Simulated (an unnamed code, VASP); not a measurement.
**CdSe in VASP and in the unnamed code**

File POSCAR:

```
CdSe
1.0
    0.0000000000      2.8351159683      2.8351159683
    2.8351159683      0.0000000000      2.8351159683
    2.8351159683      2.8351159683      0.0000000000
Cd Se
1 1
Direct
    0.0000000000      0.0000000000      0.0000000000
    0.5000000000      0.5000000000      0.5000000000
```

File INCAR.step1:

```
SYSTEM = CdSe
ALGO = Normal ; EDIFF = 1E-5
ENCUT = 520 ; GGA = PE
ISIF = 2 ; ISMEAR = -1
LASPH = .True. ; LCHARG = .False.
LREAL = .False. ; LWAVE = .True.
NBANDS = 16 ; NELM = 100
PREC = Accurate ; SIGMA = 0.05
```

INCAR.step2

```
SYSTEM = CdSe
AEXX = 0.25 ; ALGO = Normal
EDIFF = 1E-7 ; ENCUT = 520
GGA = PE ; ISIF = 2
ISMEAR = -1 ; ISTART = 1
LASPH = .True. ; LCHARG = .False.
LHFCALC = .True. ; LREAL = .False.
LWAVE = .False. ; NBANDS = 16
NELM = 100 ; PREC = Accurate
PRECFOCK = Normal ; SIGMA = 0.05
```

The input KPOINTS:

```
k-points
0
Gamma
  4 4 4
  0 0 0
```

Contents of input.yaml:

```yaml
crystal:
  lattice:
    - [0.0, 2.8351159683, 2.8351159683]
    - [2.8351159683, 0.0, 2.8351159683]
    - [2.8351159683, 2.8351159683, 0.0]
  atoms:
    - { symbol: Cd, position: [0.0, 0.0, 0.0] }
    - { symbol: Se, position: [0.5, 0.5, 0.5] }
hamiltonian:
  xc: pbe0
  pseudopotentials: { kind: paw }
kpoints:
  mp_grid: { grid: [4, 4, 4] }
scf:
  occupations: { method: fermi_dirac, width: 0.05 }
output:
  forces: true
  stress: true
  eigenvalues: true
  write_density: true
  write_potential: true
  elf: true
  volumetric_format: npy
```

Alike in both runs: task single point; functional PBE0; k mesh 4 × 4 × 4; occupations fermi-dirac, width 0.05 eV; no spin polarisation.

|  | VASP | unnamed code |
| --- | --- | --- |
| version | VASP 6.6.1 | unnamed code |
| potentials or method | VASP PAW PBE potentials, release 64 (Cd, Se) | unnamed-code PAW |
| plane-wave cutoff (eV) | 520 | 420 |
| valence electrons in the cell | 18 | 36 |

```tsv
	VASP	unnamed code	unnamed code less VASP
gap on the k mesh at the Fermi level (eV)	1.11	1.05	-0.054
least direct gap on the mesh (eV)	2.55	2.53	-0.027
pressure (GPa)	1.1	1.0	-0.14
```

With one functional, cell and mesh, what is left measures potentials, basis and numerics. VASP's potentials hold 18 valence electrons a cell and the unnamed code's 36, so a difference there can come from the potentials and not from the codes.

The k mesh is coarse, so the values compare programs but aren't converged.

Cost of the runs:

- unnamed code: 8.6 s of wall time on 2 threads of an Intel Xeon Platinum 8488C (Sapphire Rapids), started by `dft run input.yaml --threads 2 --pin off --max-ram 5632MiB --backend cpu --events-out ev --progress --plain --runs-dir out`.

Each time is that of a single run on a host shared with other jobs, which can slow it. A run may also have computed things that aren't shown. The unnamed code was a development build. These times show the scale of the cost.
